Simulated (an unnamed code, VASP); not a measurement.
## One calculation of Na2Al2O, two programs

Contents of INCAR:

```
PREC = Accurate ; ENCUT = 1130
EDIFF = 1E-7 ; ISMEAR = 0
SIGMA = 0.1 ; LREAL = False
LASPH = True ; NELM = 120
ALGO = Normal ; ISIF = 3
LWAVE = False ; LCHARG = False
GGA = PE ; IBRION = 2
NSW = 90 ; EDIFFG = -0.04
GGA_COMPAT = False ; NELMIN = 4
```

KPOINTS

```
Automatic mesh
0
Gamma
  4 4 4
```

Contents of POSCAR:

```
Na2Al2O
1.0
    2.6240004600     -2.8005103900      0.0000000000
    2.6240004600      2.8005103900      0.0000000000
    0.0000000000      0.0000000000      6.2962309700
Na Al O
2 2 1
Direct
    0.0000000000      0.5000000000      0.5000000000
    0.5000000000      0.0000000000      0.5000000000
    0.5000000000      0.5000000000      0.1726017400
    0.5000000000      0.5000000000      0.8273982600
    0.0000000000      0.0000000000      0.5000000000
```

Input for the unnamed code:

```yaml
crystal:
  lattice:
    - [2.62400046, -2.80051039, 0.0]
    - [2.62400046, 2.80051039, 0.0]
    - [0.0, 0.0, 6.29623097]
  atoms:
    - { symbol: Na, position: [0.0, 0.5, 0.5] }
    - { symbol: Na, position: [0.5, 0.0, 0.5] }
    - { symbol: Al, position: [0.5, 0.5, 0.17260174] }
    - { symbol: Al, position: [0.5, 0.5, 0.82739826] }
    - { symbol: O, position: [0.0, 0.0, 0.5] }
basis:
  ecutwfc: 420
kpoints:
  mp_grid: { grid: [4, 4, 4] }
hamiltonian:
  xc: pbe
scf:
  occupations: { method: gaussian, width: 0.1 }
  lower_state_search: "off"
output:
  forces: true
  stress: true
  eigenvalues: true
relax:
  adjacent_minimum: "off"
  f_tol: 0.04
  max_steps: 70
  cell: { stress_tol: 0.4 }
```

Alike in both runs: task relaxation of cell and atoms; functional PBE; k mesh 4 × 4 × 4; occupations gaussian, width 0.1 eV; no spin polarisation.

|  | VASP | unnamed code |
| --- | --- | --- |
| version | VASP 6.6.1 | unnamed code |
| potentials or method | VASP PAW PBE potentials, release 64 (Na_sv, Al, O) | scalar-relativistic, plane waves, PAW |
| plane-wave cutoff (eV) | 1130 | 420 |
| valence electrons in the cell | 30 | 30 |

|  | VASP | unnamed code | unnamed code less VASP |
| --- | --- | --- | --- |
| gap on the k mesh at the Fermi level, each at its own relaxed structure (eV) | none | none | - |
| relaxed volume (Å³/atom) | 29.42 | 29.36 | -0.055 |
| relaxed length of the cell vector where the two differ most in proportion (Å) | 8.000 | 7.971 | -0.0298 |

A gap of «none» marks a metal or a gap that the smearing closes.

The k mesh is coarse, so the values compare programs but aren't converged. Noted on VASP's run: the volume moved by over 15 %.

Run times:

|  | unnamed code | VASP |
| --- | --- | --- |
| wall time | 34 s | not given |
| run on | 1 thread | 1 core |
| processor | Arm Neoverse V1 | Intel Xeon Platinum 8259CL (Skylake/Cascade Lake) |
| launch command | `dft run input.yaml --threads 1 --pin off --max-ram 2560MiB --backend cpu --events-out ev --progress --plain --runs-dir out` | `mpirun -np 1 vasp_std > vasp.out` |

Each time is that of a single run on a shared host, so it is rough. The unnamed code's time covers its whole relaxation, of 10 steps. The unnamed code was a development build. These times show the scale of the cost.
